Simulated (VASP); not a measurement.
# GaP (F-43m) in VASP: single point with HSE06

Aim: the single point of GaP with HSE06.

Program: VASP 6.6.1. These are calculated values, not measurements. Logs are shortened: lines on timing, memory, paths and dates and some standing lists are left out, and cuts for length are marked.

## 1. The cell of the first run

The structure is cubic, space group F-43m (No. 216). Conventional cell: a = 5.438 Å, b = 5.438 Å, c = 5.438 Å, α = 90.00°, β = 90.00°, γ = 90.00°. Within 3.1 Å of Ga (site symmetry -43m) lie 4 P at 2.35 Å. P (site symmetry -43m) has 4 Ga at 2.35 Å within 3.1 Å.

## 2. Single point, HSE06, non-collinear spin, zero start, spin-orbit coupling

File POSCAR:

```
GaP
1.0
    0.0000000000      2.7192251051      2.7192251051
    2.7192251051      0.0000000000      2.7192251051
    2.7192251051      2.7192251051      0.0000000000
Ga P
1 1
Direct
    0.0000000000      0.0000000000      0.0000000000
    0.2500000000      0.2500000000      0.2500000000
```

File INCAR.step1:

```
SYSTEM = GaP
PREC = Accurate
ENCUT = 520
EDIFF = 1E-5
ISMEAR = 0
SIGMA = 0.01
LREAL = .False.
LASPH = .True.
NELM = 150
ALGO = Normal
ISIF = 2
LWAVE = .True.
LCHARG = .False.
LNONCOLLINEAR = .True.
MAGMOM = 0 0 0 0 0 0
LORBIT = 11
LSORBIT = .True.
GGA_COMPAT = .False.
LORBMOM = .True.
GGA = PE
NBANDS = 30
KPAR = 4
```

File INCAR.step2:

```
SYSTEM = GaP
PREC = Accurate
ENCUT = 520
EDIFF = 1E-6
ISMEAR = 0
SIGMA = 0.01
LREAL = .False.
LASPH = .True.
NELM = 150
ALGO = Normal
ISIF = 2
LWAVE = .False.
LCHARG = .False.
LNONCOLLINEAR = .True.
MAGMOM = 0 0 0 0 0 0
LORBIT = 11
LSORBIT = .True.
GGA_COMPAT = .False.
LORBMOM = .True.
GGA = PE
LHFCALC = .True.
HFSCREEN = 0.2079
PRECFOCK = Normal
ISTART = 1
NBANDS = 30
KPAR = 4
```

File KPOINTS:

```
Automatic mesh
0
Gamma
  6 6 6
  0 0 0
```

Potentials or basis: VASP PAW PBE potentials, release 64 (Ga_d, P).

On the command line:

```console
cat potpaw_PBE.64/Ga_d/POTCAR potpaw_PBE.64/P/POTCAR > POTCAR
cp INCAR.step1 INCAR
mpirun -np 4 vasp_ncl > vasp.out
cp INCAR.step2 INCAR
mpirun -np 4 vasp_ncl > vasp.out
```

OUTCAR:

```text
SYSTEM = GaP
   PREC = Accurate
   ENCUT = 520
   EDIFF = 1E-6
   ISMEAR = 0
   LREAL = .False.
   LASPH = .True.
   NELM = 150
   ISIF = 2
   LNONCOLLINEAR = .True.
   LORBIT = 11
   LSORBIT = .True.
   GGA = PE
   LHFCALC = .True.
   HFSCREEN = 0.2079
   PRECFOCK = Normal
   ISTART = 1

 ion  position               nearest neighbor table
   1  0.000  0.000  0.000-   2 2.35   2 2.35   2 2.35   2 2.35
   2  0.250  0.250  0.250-   1 2.35   1 2.35   1 2.35   1 2.35

  LATTYP: Found a face centered cubic cell.
 ALAT       =     5.4384502102

  Lattice vectors:

 A1 = (   0.0000000000,   2.7192251051,   2.7192251051)
 A2 = (   2.7192251051,   0.0000000000,   2.7192251051)
 A3 = (   2.7192251051,   2.7192251051,   0.0000000000)

Analysis of symmetry for initial positions (statically):
=====================================================================
 Subroutine PRICEL returns:
 Original cell was already a primitive cell.

 Routine SETGRP: Setting up the symmetry group for a
 face centered cubic supercell.

 Subroutine GETGRP returns: Found 24 space group operations
 (whereof 24 operations were pure point group operations)
 out of a pool of 48 trial point group operations.

The static configuration has the point symmetry T_d .

Analysis of symmetry for dynamics (positions and initial velocities):
=====================================================================
 Subroutine PRICEL returns:
 Original cell was already a primitive cell.

 Routine SETGRP: Setting up the symmetry group for a
 face centered cubic supercell.

 Subroutine GETGRP returns: Found 24 space group operations
 (whereof 24 operations were pure point group operations)
 out of a pool of 48 trial point group operations.

The dynamic configuration has the point symmetry T_d .

Analysis of structural, dynamic, and magnetic symmetry:
=====================================================================
 Subroutine PRICEL returns:
 Original cell was already a primitive cell.

 Routine SETGRP: Setting up the symmetry group for a
 face centered cubic supercell.

 Subroutine GETGRP returns: Found 24 space group operations
 (whereof 24 operations were pure point group operations)
 out of a pool of 48 trial point group operations.

The overall configuration has the point symmetry T_d .

 Subroutine INISYM returns: Found 24 space group operations
 (whereof 24 operations are pure point group operations),
 and found     1 'primitive' translations

----------------------------------------------------------------------------------------

                                     Primitive cell

  volume of cell :      40.2129

  direct lattice vectors                    reciprocal lattice vectors
     0.000000000  2.719225105  2.719225105    -0.183875913  0.183875913  0.183875913
     2.719225105  0.000000000  2.719225105     0.183875913 -0.183875913  0.183875913
     2.719225105  2.719225105  0.000000000     0.183875913  0.183875913 -0.183875913

  length of vectors
     3.845565023  3.845565023  3.845565023     0.318482424  0.318482424  0.318482424

  position of ions in fractional coordinates (direct lattice)
     0.000000000  0.000000000  0.000000000
     0.250000000  0.250000000  0.250000000

  ion indices of the primitive-cell ions
   primitive index   ion index
                 1           1
                 2           2

----------------------------------------------------------------------------------------

 KPOINTS: Automatic mesh

Automatic generation of k-mesh.
 Grid dimensions read from file:
 generate k-points for:    6    6    6

 Generating k-lattice:

  Cartesian coordinates                     Fractional coordinates (reciprocal lattice)
    -0.030645986  0.030645986  0.030645986     0.166666667  0.000000000  0.000000000
[... 100 lines left out ...]
  NGX = 24; NGY = 24; NGZ = 24

 number of electron      17.9999987 magnetization      -0.0000000     -0.0000000     -0.0000000

 number of electron      17.9999987 magnetization       0.0000000      0.0000000      0.0000000

 Free energy of the ion-electron system (eV)
  ---------------------------------------------------
  ext. energy  EPLUGINS =         0.00000000
  ---------------------------------------------------
  free energy    TOTEN  =       -10.78426428 eV

  energy without entropy =      -10.78426428  energy(sigma->0) =      -10.78426428

 E-fermi :   4.4006     XC(G=0):  -8.1798

 val. band max:        4.3135708391   @ k =   0.0000   0.0000   0.0000
 cond. band min:       6.5614829997   @ k =   0.5000   0.5000   0.0000
 fundamental gap:      2.2479121606
 Fermi energy:         4.4006106803

 k-point     1 :       0.0000    0.0000    0.0000
  band No.  band energies     occupation
      1     -13.0171      1.00000
      2     -13.0171      1.00000
      3     -13.0171      1.00000
      4     -13.0171      1.00000
      5     -12.5976      1.00000
      6     -12.5976      1.00000
[... 715 lines left out ...]
     29      17.5840      0.00000
     30      17.6421      0.00000

------------------------ aborting loop because EDIFF is reached ----------------------------------------

  FORCE on cell =-STRESS in cart. coord.  units (eV):
  Direction    XX          YY          ZZ          XY          YZ          ZX
  --------------------------------------------------------------------------------------
  -------------------------------------------------------------------------------------
  Total        0.2910283      0.2910283      0.2910283     -0.0000000      0.0000000      0.0000000
  in kB       11.5952546     11.5952546     11.5952546     -0.0000000      0.0000000      0.0000000
  external PRESSURE =      11.5952546 kB  Pullay stress =       0.0000000 kB

 VOLUME and BASIS-vectors are now :
 -----------------------------------------------------------------------------
  energy-cutoff  :      520.00
  volume of cell :       40.21
      direct lattice vectors                 reciprocal lattice vectors
     0.000000000  2.719225105  2.719225105    -0.183875913  0.183875913  0.183875913
     2.719225105  0.000000000  2.719225105     0.183875913 -0.183875913  0.183875913
     2.719225105  2.719225105  0.000000000     0.183875913  0.183875913 -0.183875913

 POSITION                                       TOTAL-FORCE (eV/Angst)
 -----------------------------------------------------------------------------------
      0.00000      0.00000      0.00000         0.000000      0.000000     -0.000000
      1.35961      1.35961      1.35961        -0.000000     -0.000000      0.000000
 -----------------------------------------------------------------------------------
    total drift:                                0.000001      0.000002     -0.000000

  FREE ENERGIE OF THE ION-ELECTRON SYSTEM (eV)
  ---------------------------------------------------
  free  energy   TOTEN  =       -10.7842642809 eV

  energy  without entropy=      -10.7842642809  energy(sigma->0) =      -10.78426428

 orbital moment (x)

 # of ion     p       d       tot
 ----------------------------------------
  1         0.000   0.000   0.000
  2        -0.000   0.000  -0.000
 ----------------------------------------
           -0.000   0.000   0.000

 orbital moment (y)

 # of ion     p       d       tot
 ----------------------------------------
  1         0.000   0.000   0.000
  2        -0.000   0.000  -0.000
 ----------------------------------------
           -0.000   0.000   0.000

 orbital moment (z)

 # of ion     p       d       tot
 ----------------------------------------
  1        -0.000   0.000   0.000
  2        -0.000   0.000  -0.000
 ----------------------------------------
           -0.000   0.000   0.000

 Spin-Orbit-Coupling matrix elements

 Ion:    1  E_soc:     -0.0105970
 l=   1
     0.0000000    -0.0009994    -0.0009994
    -0.0009994     0.0000000    -0.0009994
    -0.0009994    -0.0009994     0.0000000
 l=   2
     0.0000000    -0.0001567     0.0000000    -0.0001567    -0.0006101
    -0.0001567     0.0000000    -0.0004576    -0.0001567    -0.0001525
     0.0000000    -0.0004576     0.0000000    -0.0004576     0.0000000
    -0.0001567    -0.0001567    -0.0004576     0.0000000    -0.0001525
    -0.0006101    -0.0001525     0.0000000    -0.0001525     0.0000000
 l=   3
     0.0000000     0.0000000     0.0000000     0.0000000     0.0000000     0.0000000     0.0000000
     0.0000000     0.0000000     0.0000000     0.0000000     0.0000000     0.0000000     0.0000000
     0.0000000     0.0000000     0.0000000     0.0000000     0.0000000     0.0000000     0.0000000
     0.0000000     0.0000000     0.0000000     0.0000000     0.0000000     0.0000000     0.0000000
     0.0000000     0.0000000     0.0000000     0.0000000     0.0000000     0.0000000     0.0000000
     0.0000000     0.0000000     0.0000000     0.0000000     0.0000000     0.0000000     0.0000000
     0.0000000     0.0000000     0.0000000     0.0000000     0.0000000     0.0000000     0.0000000

 Ion:    2  E_soc:     -0.0008454
 l=   1
     0.0000000    -0.0001409    -0.0001409
    -0.0001409     0.0000000    -0.0001409
    -0.0001409    -0.0001409     0.0000000
 l=   2
     0.0000000     0.0000000     0.0000000     0.0000000     0.0000000
     0.0000000     0.0000000     0.0000000     0.0000000     0.0000000
     0.0000000     0.0000000     0.0000000     0.0000000     0.0000000
     0.0000000     0.0000000     0.0000000     0.0000000     0.0000000
     0.0000000     0.0000000     0.0000000     0.0000000     0.0000000
 l=   3
     0.0000000     0.0000000     0.0000000     0.0000000     0.0000000     0.0000000     0.0000000
     0.0000000     0.0000000     0.0000000     0.0000000     0.0000000     0.0000000     0.0000000
     0.0000000     0.0000000     0.0000000     0.0000000     0.0000000     0.0000000     0.0000000
     0.0000000     0.0000000     0.0000000     0.0000000     0.0000000     0.0000000     0.0000000
     0.0000000     0.0000000     0.0000000     0.0000000     0.0000000     0.0000000     0.0000000
     0.0000000     0.0000000     0.0000000     0.0000000     0.0000000     0.0000000     0.0000000
     0.0000000     0.0000000     0.0000000     0.0000000     0.0000000     0.0000000     0.0000000

 total charge

# of ion       s       p       d       tot
------------------------------------------
    1        0.825   0.858  10.031  11.714
    2        1.012   1.554   0.000   2.566
--------------------------------------------------
tot          1.837   2.412  10.031  14.280

 magnetization (x)

# of ion       s       p       d       tot
------------------------------------------
    1        0.000   0.000   0.000   0.000
    2        0.000  -0.000   0.000  -0.000
--------------------------------------------------
tot          0.000  -0.000   0.000  -0.000

 magnetization (y)

# of ion       s       p       d       tot
------------------------------------------
    1       -0.000   0.000   0.000  -0.000
    2        0.000  -0.000   0.000  -0.000
--------------------------------------------------
tot         -0.000  -0.000   0.000  -0.000

 magnetization (z)

# of ion       s       p       d       tot
------------------------------------------
    1        0.000   0.000   0.000   0.000
    2       -0.000  -0.000   0.000  -0.000
--------------------------------------------------
tot         -0.000  -0.000   0.000  -0.000
```

Wall time 52 min (4 MPI ranks of Intel Xeon Platinum 8559C (Emerald Rapids), shared host); peak memory 0.41 GiB.

What came out:

- Free energy: -10.7843 eV
- Pressure: 1.2 GPa
- Net moment: 0.00 μB per cell
- Valence electrons inside the program's atomic spheres: Ga 11.71; P 2.57

Moments on the atoms (μB; x, y, z):
```
Ga  0.00 0.00 0.00
P   0.00 0.00 0.00
```

Caveat: the PAW data sets were made with another functional, which shifts forces and pressure a little.
